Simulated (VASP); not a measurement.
Input of a VASP 6.6.1 run:

Contents of INCAR:

```
PREC = Accurate ; ENCUT = 520
EDIFF = 1E-6 ; ISMEAR = -1
SIGMA = 0.01 ; LREAL = Auto
LASPH = T ; NELM = 120
ALGO = Normal ; ISIF = 2
LWAVE = F ; LCHARG = T
GGA = PE ; LELF = T
LVHAR = T ; NBANDS = 157
GGA_COMPAT = F
```

KPOINTS

```
regular mesh
0
Gamma
  1 1 1
```

File POSCAR:

```
BeZn15O15
1.0
    6.5598299800      0.0000000000      0.0000000000
   -3.2799149900      5.6809794100      0.0000000000
    0.0000000000      0.0000000000     10.5880969600
Zn O Be
15 15 1
Direct
    0.3229576875      0.1603765714      0.2375057585
    0.1632020114      0.3253896673     -0.0036552366
    0.3419413566      0.1712752203      0.7284611228
    0.1779825008      0.3456900401      0.5071985098
    0.3293520412      0.6646463096      0.2470019882
    0.1616843444      0.8354237285     -0.0052092458
    0.3283624728      0.6644178279      0.7589385543
    0.1780979178      0.8357963755      0.5062416807
    0.8274329092      0.1690895056      0.2562155419
    0.6553710416      0.3270717716     -0.0015377645
    0.8230892591      0.1586335621      0.7551788608
    0.8276958671      0.6590043247      0.2557978086
    0.6642774000      0.8304763421      0.0086263849
    0.8217093398      0.6608804097      0.7521429989
    0.6689741499      0.8366557343      0.4994703033
    0.1591845060      0.3275296152      0.1884870348
    0.3323827049      0.1655003358      0.9190764910
    0.1480649036      0.3330886918      0.6944636064
    0.3373721722      0.6701152610      0.4349575771
    0.1585390177      0.8301934683      0.1865867877
    0.3310370087      0.6646874997      0.9465722724
    0.1489441447      0.8159754974      0.6934121427
    0.8191129810      0.1956166217      0.4471309639
    0.6534055372      0.3269332391      0.1881602527
    0.8250277581      0.1615151075      0.9414231885
    0.4210158525      0.2136925541      0.5310880719
    0.8200676701      0.6279804489      0.4466922638
    0.6696326508      0.8350232693      0.1981315441
    0.8239122815      0.6606742833      0.9385164338
    0.6624839237      0.8314687766      0.6873428745
    0.6892598506      0.3468893051      0.4787026431
```

Potentials or basis: VASP PAW PBE potentials, release 64 (Zn, O, Be).

Launch:

```console
$ cat potpaw_PBE.64/Zn/POTCAR potpaw_PBE.64/O/POTCAR potpaw_PBE.64/Be/POTCAR > POTCAR
$ mpirun -np 1 vasp_gam > vasp.out
```

Estimate the pressure.

-0.5 GPa.

Predict the band gap on the k mesh.

2.06 eV.

What does it give for the largest force?

0.120 eV/Å.

Forces in eV/Å, atoms in the order of the input:
```
Zn   0.003  0.004  0.038
Zn   0.011 -0.008  0.000
Zn   0.043  0.029 -0.013
Zn  -0.002 -0.026 -0.035
Zn  -0.008 -0.004 -0.007
Zn   0.000  0.020  0.007
Zn   0.014  0.009  0.000
Zn  -0.016  0.023 -0.024
Zn   0.007  0.009  0.005
Zn   0.002  0.001  0.004
Zn  -0.059  0.027 -0.018
Zn   0.011  0.000  0.012
Zn   0.006  0.010  0.006
Zn  -0.002 -0.040  0.007
Zn   0.020  0.005 -0.019
O   -0.018  0.012 -0.007
O    0.009  0.009 -0.006
O    0.010  0.016  0.018
O   -0.001  0.000 -0.016
O    0.000 -0.018  0.002
O    0.012  0.010  0.014
O    0.016  0.001  0.024
O   -0.007  0.001  0.021
O    0.026  0.017  0.000
O   -0.005 -0.002  0.013
O   -0.038 -0.065 -0.093
O   -0.007 -0.020  0.033
O    0.010  0.005  0.007
O    0.001  0.005  0.033
O   -0.019 -0.015  0.005
Be  -0.014 -0.015 -0.010
```

Caveat: the k points lie up to 1.11 Å⁻¹ apart.

Timing: the PBE single point behind this (31 atoms in its input) needed 1.7 min of wall time on one MPI rank of Intel Xeon 6975P-C (Granite Rapids). The host was shared with other jobs.
